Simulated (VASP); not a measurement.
The system is NaSr2Sn3.

```xyz
6
Lattice="3.1761 1.8337 5.3128 -3.1761 1.8337 5.3128 0.0000 -3.6674 5.3128" Properties=species:S:1:pos:R:3 pbc="T T T"
Na    0.0000    0.0000    7.9692
Sr    0.0000    0.0000    1.9852
Sr    0.0000    0.0000   13.9531
Sn    0.0000    1.8337    5.3128
Sn    1.5880   -0.9168    5.3128
Sn   -1.5880   -0.9168    5.3128
```

The cell was generated, and may not be a known phase.

- Program: VASP 6.6.1
- Task: relaxation of cell and atoms
- Functional: PBE
- Potentials or basis: VASP PAW PBE potentials, release 64 (Na_pv, Sr_sv, Sn_d)
- Cutoff: 600 eV
- k mesh: 6 × 6 × 6
- Occupations: gaussian, width 0.1 eV
- Spin: no spin polarisation

At the start: pressure -0.2 GPa; volume 30.94 Å³/atom.

Task: How do energy, volume and symmetry change on relaxing?

Result: Over 12 steps the energy falls by 17.5 meV/atom and the volume is 30.61 Å³/atom (-1.1 %); space group R-3m (No. 166, to 0.1 Å) before and after.

The path:
| step | energy change (eV) | largest force (eV/Å) | pressure (GPa) | volume (Å³) |
| --- | --- | --- | --- | --- |
| 1 | 0.0000 | 0.0130 | -0.22 | 185.65 |
| 2 | -0.0819 | 0.0644 | -0.17 | 184.45 |
| 3 | -0.1019 | 0.0944 | -0.02 | 183.52 |
| 4 | -0.1021 | 0.0960 | 0.00 | 183.42 |
| 5 | -0.1021 | 0.0964 | 0.00 | 183.37 |
| 6 | -0.1030 | 0.0835 | 0.02 | 183.37 |
| 7 | -0.1046 | 0.0316 | 0.04 | 183.35 |
| 8 | -0.1027 | 0.0739 | 0.08 | 183.32 |
| 9 | -0.1048 | 0.0063 | 0.05 | 183.35 |
| 10 | -0.1048 | 0.0010 | 0.05 | 183.35 |
| 11 | -0.1049 | 0.0008 | -0.04 | 183.84 |
| 12 | -0.1049 | 0.0022 | -0.01 | 183.67 |

Final structure:
```
CELL_PARAMETERS angstrom
3.23516 1.86782 5.06593
-3.23516 1.86782 5.06593
0.00000 -3.73564 5.06593
ATOMIC_POSITIONS crystal
Na 0.50000 0.50000 0.50000
Sr 0.12655 0.12655 0.12655
Sr 0.87345 0.87345 0.87345
Sn 0.50000 0.50000 0.00000
Sn 0.50000 0.00000 0.50000
Sn 0.00000 0.50000 0.50000
```

Timing: the PBE cell relaxation behind this (6 atoms in its input) took 59 min on one MPI rank of Intel Xeon 6975P-C (Granite Rapids). Launch command: `mpirun -np 1 vasp_std > vasp.out`. The host was shared with other jobs.
